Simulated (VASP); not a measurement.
# Si3N2 (Im-3m) in VASP: single point with PBE

Aim: the single point of Si3N2 with PBE.

All numbers are computed with VASP 6.6.1; they aren't measurements. Logs are shortened: lines on timing, memory, paths and dates and some standing lists are left out, and cuts for length are marked.

### 1 The cell of the first run

It takes space group Im-3m (No. 229, cubic). Conventional cell: a = 7.374 Å, b = 7.374 Å, c = 7.374 Å, α = 90.00°, β = 90.00°, γ = 90.00°. Within 2.2 Å of Si (site symmetry 4mm) lie 2 N at 1.66 to 2.03 Å. N (site symmetry 4/mmm) has 2 Si at 1.66 Å within 2.2 Å. Within 2.7 Å of N (site symmetry m-3m) lie 6 Si at 2.03 Å.

The cell was generated, and may not be a known phase.

### 2 Single point, PBE

INCAR

```
SYSTEM = Si3N2
PREC = Accurate
ENCUT = 600
EDIFF = 1E-6
ISMEAR = 0
SIGMA = 0.2
LREAL = .FALSE.
LASPH = .TRUE.
NELM = 120
ALGO = Normal
ISIF = 2
LWAVE = .FALSE.
LCHARG = .FALSE.
GGA = PE
NBANDS = 33
GGA_COMPAT = .FALSE.
```

KPOINTS

```
regular mesh
0
G
  4 4 4
  0 0 0
```

POSCAR

```
Si3N2
1.0
   -3.6869933285      3.6869933285      3.6869933285
    3.6869933285     -3.6869933285      3.6869933285
    3.6869933285      3.6869933285     -3.6869933285
Si N
6 4
Direct
    0.0000000000      0.2753957051      0.2753957051
    0.0000000000      0.7246042949      0.7246042949
    0.2753957051      0.0000000000      0.2753957051
    0.7246042949      0.0000000000      0.7246042949
    0.2753957051      0.2753957051      0.0000000000
    0.7246042949      0.7246042949      0.0000000000
    0.0000000000      0.5000000000      0.5000000000
    0.5000000000      0.0000000000      0.5000000000
    0.5000000000      0.5000000000      0.0000000000
    0.0000000000      0.0000000000      0.0000000000
```

Potentials or basis: VASP PAW PBE potentials, release 64 (Si, N).

Launch:

```
$ cat potpaw_PBE.64/Si/POTCAR potpaw_PBE.64/N/POTCAR > POTCAR
$ mpirun -np 1 vasp_std > vasp.out
```

OUTCAR:

```text
SYSTEM = Si3N2
   PREC = Accurate
   ENCUT = 600
   EDIFF = 1E-6
   ISMEAR = 0
   LREAL = .FALSE.
   LASPH = .TRUE.
   NELM = 120
   ISIF = 2
   GGA = PE

 ion  position               nearest neighbor table
   1  0.000  0.275  0.275-   7 1.66  10 2.03   3 2.87   5 2.87   4 2.87   6 2.87
   2  0.000  0.725  0.725-   7 1.66  10 2.03   4 2.87   6 2.87   5 2.87   3 2.87
   3  0.275  0.000  0.275-   8 1.66  10 2.03   1 2.87   5 2.87   2 2.87   6 2.87
   4  0.725  0.000  0.725-   8 1.66  10 2.03   2 2.87   6 2.87   5 2.87   1 2.87
   5  0.275  0.275  0.000-   9 1.66  10 2.03   1 2.87   3 2.87   2 2.87   4 2.87
   6  0.725  0.725  0.000-   9 1.66  10 2.03   2 2.87   4 2.87   3 2.87   1 2.87
   7  0.000  0.500  0.500-   1 1.66   2 1.66
   8  0.500  0.000  0.500-   3 1.66   4 1.66
   9  0.500  0.500  0.000-   5 1.66   6 1.66
  10  0.000  0.000  0.000-   1 2.03   2 2.03   3 2.03   4 2.03   5 2.03   6 2.03

  LATTYP: Found a body centered cubic cell.
 ALAT       =     7.3739866570

  Lattice vectors:

 A1 = (  -3.6869933285,   3.6869933285,   3.6869933285)
 A2 = (   3.6869933285,  -3.6869933285,   3.6869933285)
 A3 = (   3.6869933285,   3.6869933285,  -3.6869933285)

Analysis of symmetry for initial positions (statically):
=====================================================================
 Subroutine PRICEL returns:
 Original cell was already a primitive cell.

 Routine SETGRP: Setting up the symmetry group for a
 body centered cubic supercell.

 Subroutine GETGRP returns: Found 48 space group operations
 (whereof 48 operations were pure point group operations)
 out of a pool of 48 trial point group operations.

The static configuration has the point symmetry O_h .

Analysis of symmetry for dynamics (positions and initial velocities):
=====================================================================
 Subroutine PRICEL returns:
 Original cell was already a primitive cell.

 Routine SETGRP: Setting up the symmetry group for a
 body centered cubic supercell.

 Subroutine GETGRP returns: Found 48 space group operations
 (whereof 48 operations were pure point group operations)
 out of a pool of 48 trial point group operations.

The dynamic configuration has the point symmetry O_h .

 Subroutine INISYM returns: Found 48 space group operations
 (whereof 48 operations are pure point group operations),
 and found     1 'primitive' translations

----------------------------------------------------------------------------------------

                                     Primitive cell

  volume of cell :     200.4828

  direct lattice vectors                    reciprocal lattice vectors
    -3.686993328  3.686993328  3.686993328     0.000000000  0.135611854  0.135611854
     3.686993328 -3.686993328  3.686993328     0.135611854  0.000000000  0.135611854
     3.686993328  3.686993328 -3.686993328     0.135611854  0.135611854  0.000000000

  length of vectors
     6.386059772  6.386059772  6.386059772     0.191784123  0.191784123  0.191784123

  position of ions in fractional coordinates (direct lattice)
     0.000000000  0.275395705  0.275395705
     0.000000000  0.724604295  0.724604295
     0.275395705  0.000000000  0.275395705
     0.724604295  0.000000000  0.724604295
     0.275395705  0.275395705  0.000000000
     0.724604295  0.724604295  0.000000000
     0.000000000  0.500000000  0.500000000
     0.500000000  0.000000000  0.500000000
     0.500000000  0.500000000  0.000000000
     0.000000000  0.000000000  0.000000000

  ion indices of the primitive-cell ions
   primitive index   ion index
                 1           1
                 2           2
                 3           3
                 4           4
                 5           5
                 6           6
                 7           7
                 8           8
                 9           9
                10          10

----------------------------------------------------------------------------------------

 KPOINTS: regular mesh

Automatic generation of k-mesh.
 Grid dimensions read from file:
 generate k-points for:    4    4    4

 Generating k-lattice:

  Cartesian coordinates                     Fractional coordinates (reciprocal lattice)
     0.000000000  0.033902963  0.033902963     0.250000000  0.000000000  0.000000000
     0.033902963  0.000000000  0.033902963     0.000000000  0.250000000  0.000000000
     0.033902963  0.033902963  0.000000000     0.000000000  0.000000000  0.250000000

  Length of vectors
     0.047946031  0.047946031  0.047946031

  Shift w.r.t. Gamma in fractional coordinates (k-lattice)
     0.000000000  0.000000000  0.000000000

 Subroutine IBZKPT returns following result:
 ===========================================

 Found      8 irreducible k-points:

 Following reciprocal coordinates:
            Coordinates               Weight
  0.000000  0.000000  0.000000      1.000000
  0.250000  0.000000  0.000000     12.000000
  0.500000  0.000000  0.000000      6.000000
  0.250000  0.250000  0.000000     24.000000
  0.250000  0.250000  0.250000      2.000000
 -0.250000  0.250000  0.250000      6.000000
  0.500000  0.500000  0.250000     12.000000
  0.500000  0.500000  0.500000      1.000000
   k-points           NKPTS =      8   k-points in BZ     NKDIM =      8   number of bands    NBANDS=     33
   number of dos      NEDOS =    301   number of ions     NIONS =     10
   total plane-waves  NPLWV = 157464
   dimension x,y,z NGX =    54 NGY =   54 NGZ =   54
   dimension x,y,z NGXF=   108 NGYF=  108 NGZF=  108
   ions per type =               6   4
   NGX,Y,Z   is equivalent  to a cutoff of  14.06, 14.06, 14.06 a.u.
   NGXF,Y,Z  is equivalent  to a cutoff of  28.12, 28.12, 28.12 a.u.
 SYSTEM =  Si3N2
   PREC   = accura    normal or accurate (medium, high low for compatibility)
   ISTART =      0    job   : 0-new  1-cont  2-samecut
   ICHARG =      2    charge: 1-file 2-atom 10-const
   ISPIN  =      1    spin polarized calculation?
   LNONCOLLINEAR =      F non collinear calculations
   LSORBIT =      F    spin-orbit coupling
   LASPH  =      T    aspherical Exc in radial PAW
   ENCUT  =  600.0 eV  44.10 Ry    6.64 a.u.  12.75 12.75 12.75*2*pi/ulx,y,z
   NELM   =    120;   NELMIN=  2; NELMDL= -5     # of ELM steps
   EDIFF  = 0.1E-05   stopping-criterion for ELM
   LREAL  =      F    real-space projection
[... 7 lines left out ...]
   TEBEG  =    0.0;   TEEND  =   0.0 temperature during run
   PSTRESS=    0.0 pullay stress
   NELECT =      44.0000    total number of electrons
   NUPDOWN=      -1.0000    fix difference up-down
   EMIN   =  10.00;   EMAX   =-10.00  energy-range for DOS
   EFERMI =   0.00;   METHOD = LEGACY
   ISMEAR =     0;   SIGMA  =   0.20  broadening in eV -4-tet -1-fermi 0-gaus
   EFERMI_NEDOS =   21; number of points for ismear=-14 and -15
   IALGO  =     38    algorithm
   IMIX   =      4    mixing-type and parameters
     AMIX     =   0.40;   BMIX     =  1.00
     AMIX_MAG =   1.60;   BMIX_MAG =  1.00
  volume/ion in A,a.u.               =      20.05       135.29
  Fermi-wavevector in a.u.,A,eV,Ry     =   0.987492  1.866088 13.267578  0.975139
  Thomas-Fermi vector in A             =   2.118949
   LORBIT       =      0    0 simple, 1 ext, 2 COOP (PROOUT), +10 PAW based schemes
   GGA     = PE    functional components
   LHFCALC =     F    Hartree Fock is set to
   AEXX    =    0.0000 exact exchange contribution
   IVDW    =     0    specifies the selected vdW correction
   LEPSILON=     F    determine dielectric tensor
   LRPA    =     F    only Hartree local field effects (RPA)
 non-spin polarized calculation
 Gauss-broadening in eV      SIGMA  =   0.20
  energy-cutoff  :      600.00
  volume of cell :      200.48
 maximum number of plane-waves:      6724
 NGX is ok and might be reduce to    54

 number of electron      43.9999995 magnetization

 Free energy of the ion-electron system (eV)
  ---------------------------------------------------
  ext. energy  EPLUGINS =         0.00000000
  ---------------------------------------------------
  free energy    TOTEN  =       -55.15464620 eV

  energy without entropy =      -55.04819086  energy(sigma->0) =      -55.10141853

 E-fermi :   2.5789     XC(G=0):  -8.4885

 val. band max:        2.5465045752   @ k =   0.5000   0.0000   0.0000
 cond. band min:       2.7092037270   @ k =   0.5000   0.0000   0.0000
 fundamental gap:      0.1626991518
 Fermi energy:         2.5789219016

 k-point     1 :       0.0000    0.0000    0.0000
  band No.  band energies     occupation
      1     -15.0558      2.00000
      2     -12.4565      2.00000
      3     -12.3198      2.00000
      4     -12.3198      2.00000
      5      -6.8021      2.00000
      6      -6.8021      2.00000
[... 25 lines left out ...]
     32       7.5717      0.00000
     33       7.7095      0.00000

 k-point     2 :       0.2500    0.0000    0.0000
  band No.  band energies     occupation
      1     -15.0412      2.00000
      2     -12.4675      2.00000
      3     -12.3453      2.00000
      4     -12.3381      2.00000
      5      -6.8202      2.00000
      6      -6.5400      2.00000
[... 25 lines left out ...]
     32       8.1079      0.00000
     33       8.1786      0.00000
[... 178 lines left out ...]
     32       7.7058      0.00000
     33       7.8898      0.00000

 k-point     8 :       0.5000    0.5000    0.5000
  band No.  band energies     occupation
      1     -15.0401      2.00000
      2     -12.4389      2.00000
      3     -12.4389      2.00000
      4     -12.2259      2.00000
      5      -6.8864      2.00000
      6      -6.8864      2.00000
[... 25 lines left out ...]
     32       7.1478      0.00000
     33       7.4710      0.00000

------------------------ aborting loop because EDIFF is reached ----------------------------------------

  FORCE on cell =-STRESS in cart. coord.  units (eV):
  Direction    XX          YY          ZZ          XY          YZ          ZX
  --------------------------------------------------------------------------------------
  -------------------------------------------------------------------------------------
  Total        0.5831036      0.5831036      0.5831036      0.0000000      0.0000000     -0.0000000
  in kB        4.6599286      4.6599286      4.6599286      0.0000000      0.0000000     -0.0000000
  external PRESSURE =       4.6599286 kB  Pullay stress =       0.0000000 kB

 VOLUME and BASIS-vectors are now :
 -----------------------------------------------------------------------------
  energy-cutoff  :      600.00
  volume of cell :      200.48
      direct lattice vectors                 reciprocal lattice vectors
    -3.686993328  3.686993328  3.686993328     0.000000000  0.135611854  0.135611854
     3.686993328 -3.686993328  3.686993328     0.135611854  0.000000000  0.135611854
     3.686993328  3.686993328 -3.686993328     0.135611854  0.135611854  0.000000000

 POSITION                                       TOTAL-FORCE (eV/Angst)
 -----------------------------------------------------------------------------------
      2.03076      0.00000      0.00000         0.032086      0.000000      0.000000
      5.34322      0.00000      0.00000        -0.032086      0.000000      0.000000
      0.00000      2.03076      0.00000        -0.000000      0.032086      0.000000
      0.00000      5.34322      0.00000        -0.000000     -0.032086      0.000000
      0.00000      0.00000      2.03076         0.000000      0.000000      0.032086
      0.00000      0.00000      5.34322        -0.000000      0.000000     -0.032086
      3.68699      0.00000      0.00000        -0.000000      0.000000      0.000000
      0.00000      3.68699      0.00000        -0.000000      0.000000      0.000000
      0.00000      0.00000      3.68699        -0.000000      0.000000      0.000000
      0.00000      0.00000      0.00000         0.000000      0.000000      0.000000
 -----------------------------------------------------------------------------------
    total drift:                                0.000000     -0.000000     -0.000000

  FREE ENERGIE OF THE ION-ELECTRON SYSTEM (eV)
  ---------------------------------------------------
  free  energy   TOTEN  =       -55.1546461976 eV

  energy  without entropy=      -55.0481908604  energy(sigma->0) =      -55.10141853
```

Run time: 81 s. Hardware: 1 thread of Intel Xeon (Emerald Rapids), shared host; peak memory 0.4 GiB.

What came out:

| Item | Value |
| --- | --- |
| Free energy | -55.1546 eV |
| Pressure | 0.5 GPa |
| Largest force | 0.032 eV/Å |
| Band gap on the k mesh | zero (bands 22 and 23 overlap by 0.09 eV) |

Forces on the atoms (eV/Å):
```
Si   0.032  0.000  0.000
Si  -0.032  0.000  0.000
Si   0.000  0.032  0.000
Si   0.000 -0.032  0.000
Si   0.000  0.000  0.032
Si   0.000  0.000 -0.032
N    0.000  0.000  0.000
N    0.000  0.000  0.000
N    0.000  0.000  0.000
N    0.000  0.000  0.000
```

The gap in the log of VASP goes by the Fermi energy; the results here count the filled bands.